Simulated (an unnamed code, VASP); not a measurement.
## One calculation of CoSi2, two programs

INCAR

```
PREC = Accurate ; ENCUT = 520
EDIFF = 1E-7 ; ISMEAR = 0
SIGMA = 0.15 ; LREAL = F
LASPH = T ; NELM = 80
ALGO = Normal ; ISIF = 2
LWAVE = F ; LCHARG = F
GGA = PE ; NBANDS = 16
```

The input KPOINTS:

```
Automatic mesh
0
Gamma
  12 12 12
```

Contents of POSCAR:

```
CoSi2
1.0
    0.0000000000      2.6801763726      2.6801763726
    2.6801763726      0.0000000000      2.6801763726
    2.6801763726      2.6801763726      0.0000000000
Co Si
1 2
Direct
   -0.0051919909      0.0051919909     -0.0051919909
    0.2707449034      0.2292550966      0.2401499020
    0.7401499020      0.7598500980      0.7707449034
```

Input for the unnamed code:

```yaml
crystal:
  lattice:
    - [0.0, 2.6801763726, 2.6801763726]
    - [2.6801763726, 0.0, 2.6801763726]
    - [2.6801763726, 2.6801763726, 0.0]
  atoms:
    - { symbol: Co, position: [-0.0051919909, 0.0051919909, -0.0051919909] }
    - { symbol: Si, position: [0.2707449034, 0.2292550966, 0.240149902] }
    - { symbol: Si, position: [0.740149902, 0.759850098, 0.7707449034] }
basis:
  ecutwfc: 520.0
kpoints:
  mp_grid: { grid: [12, 12, 12] }
hamiltonian:
  xc: pbe
  pseudopotentials: { kind: paw, paw: { folder: soft_1 } }
scf:
  occupations: { method: gaussian, width: 0.15 }
output:
  forces: true
  stress: true
  eigenvalues: true
```

Change from the starting cell: mode 4 frozen in at -0.082 Å and mode 8 at -0.029 Å (largest displacements).

Alike in both runs: task single point; functional PBE; k mesh 12 × 12 × 12; occupations gaussian, width 0.15 eV; no spin polarisation.

|  | VASP | unnamed code |
| --- | --- | --- |
| version | VASP 6.6.1 | unnamed code |
| potentials or method | VASP PAW PBE potentials, release 64 (Co, Si) | scalar-relativistic, plane waves, PAW |
| plane-wave cutoff (eV) | 520 | 520 |
| valence electrons in the cell | 17 | 25 |

The unnamed code gave:

```
gap on the k mesh at the Fermi level (eV)                     : none
pressure (GPa)                                                : 1.3
traceless stress, the component that is largest in VASP (GPa) : 6.02
rms of the force components (eV/Å)                            : 0.528
```

Estimate VASP's values.

gap on the k mesh at the Fermi level (eV): none; pressure (GPa): 1.1; traceless stress, the component that is largest in VASP (GPa): 6.02; rms of the force components (eV/Å): 0.528.

Atom by atom the forces differ by 0.003 eV/Å (rms over components). A gap of «none» marks a metal or a gap that the smearing closes. VASP's potentials hold 17 valence electrons a cell and the unnamed code's 25, so a difference there can come from the potentials and not from the codes.

How long it took:

|  | unnamed code | VASP |
| --- | --- | --- |
| wall time | 37 s | not given |
| run on | 2 threads | 1 core |
| processor | Arm Neoverse N1 | AMD EPYC 7R13 (Zen 3) |
| launch command | `dft run input.yaml --threads 2 --pin off --max-ram 4096MiB --backend cpu --events-out ev --progress --plain --runs-dir out` | `mpirun -np 1 vasp_std > vasp.out` |

Each time is that of a single run on a shared host, so it is rough. A time includes anything else that the run computed. The unnamed code was a development build. These times show the scale of the cost.
